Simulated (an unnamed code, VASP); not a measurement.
**Li: VASP beside the unnamed code**

```
Li
1.0
     1.54009    0.88917    7.53737
    -1.54009    0.88917    7.53737
     0.00000   -1.77835    7.53737
Li
3
Cartesian
  0.0000 0.0000 0.0000
  0.0000 0.0000 5.0199
  0.0000 0.0000 17.5922
```

Change from the starting cell: volume scaled by 0.98.

Alike in both runs: task single point; functional PBE; k mesh 12 × 12 × 12; occupations fermi-dirac, width 0.05 eV; no spin polarisation.

|  | VASP | unnamed code |
| --- | --- | --- |
| version | VASP 6.6.1 | unnamed code |
| potentials or method | VASP PAW PBE potentials, release 64 (Li_sv), cutoff 520 eV | all-electron LAPW, scalar-relativistic |

|  | VASP | unnamed code | unnamed code less VASP |
| --- | --- | --- | --- |
| rms of the force components (eV/Å) | 0.004 | 0.004 | -0.0002 |

Atom by atom the forces differ by 0.000 eV/Å (rms over components). The unnamed code ran all-electron here, and VASP with PAW potentials.

Noted on VASP's run: the cutoff is under 1.25 times that of the potentials, so the pressure is a little rough.

How long it took:

|  | VASP | unnamed code |
| --- | --- | --- |
| wall time | not given | 3.9 s |
| run on | 1 core | 1 thread |
| processor | Intel Xeon 8259CL | Intel Xeon 6975P-C (Granite Rapids) |
| launch command | `mpirun -np 1 vasp_std > vasp.out` | `dft run input.yaml --threads 1 --pin off --max-ram 6144MiB --backend cpu --events-out ev --progress --plain --runs-dir out` |

Each time is that of a single run on a host shared with other jobs, which can slow it. A time includes anything else that the run computed. The unnamed code was a development build. These times show the scale of the cost.
